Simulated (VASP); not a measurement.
Input of a VASP 6.6.1 run:

INCAR

```
  ALGO = Normal
  EDIFF = 1E-6
  ENCUT = 520
  GGA = PE
  ISIF = 2
  ISMEAR = -1
  LASPH = T
  LCHARG = T
  LELF = T
  LREAL = F
  LVHAR = T
  LWAVE = F
  NBANDS = 44
  NELM = 100
  PREC = Accurate
  SIGMA = 0.1
```

The input KPOINTS:

```
k-points
0
Gamma
  2 4 2
```

POSCAR

```
RbLa2MoSe4
1.0
    6.2970800000      3.6644000000     -0.0970640000
   -2.1179950000      3.6972550000      0.0185580000
    1.9959190000      1.2001600000      7.6835270000
Se La Rb Mo
4 2 1 1
Direct
    0.2628267938      0.5255742086      0.6695187527
    0.7290835684      0.0313978552      0.7304028588
    0.2534803460      0.0465258737      0.3042516007
    0.7178120029      0.4916827533      0.2676436298
    0.9910703905      0.5165245512      0.4840726913
    0.5028606650      0.9718561515      0.5090024361
    0.9891247420     -0.0012434583      0.9933447855
    0.5246127617      0.4648624133      0.9915170593
```

Potentials or basis: VASP PAW PBE potentials, release 64 (Se, La, Rb_sv, Mo_sv).

Command:

```bash
$ cat potpaw_PBE.64/Se/POTCAR potpaw_PBE.64/La/POTCAR potpaw_PBE.64/Rb_sv/POTCAR potpaw_PBE.64/Mo_sv/POTCAR > POTCAR
$ mpirun -np 1 vasp_std > vasp.out
```

What does it give for the band gap on the k mesh?

Zero (an odd number of electrons rules out a gap without spin polarisation).

Predict the largest force.

2.550 eV/Å.

Estimate the pressure.

2.1 GPa.

Stress tensor (GPa, compression positive):
```
 4.35  2.28  1.99
 2.28  3.40  0.82
 1.99  0.82 -1.57
```

Caveat: the k points lie up to 0.45 Å⁻¹ apart, too coarse for converged energies and pressures of a metal; spin-orbit coupling is left out, which moves the levels of the heavy elements; forces of over 1 eV/Å act on the atoms, so gaps and moduli don't describe the material at rest.

Timing: the PBE single point behind this (8 atoms in its input) took 3.6 min of wall time on one MPI rank of Intel Xeon 6975P-C (Granite Rapids). The host was shared, so the time is rough.
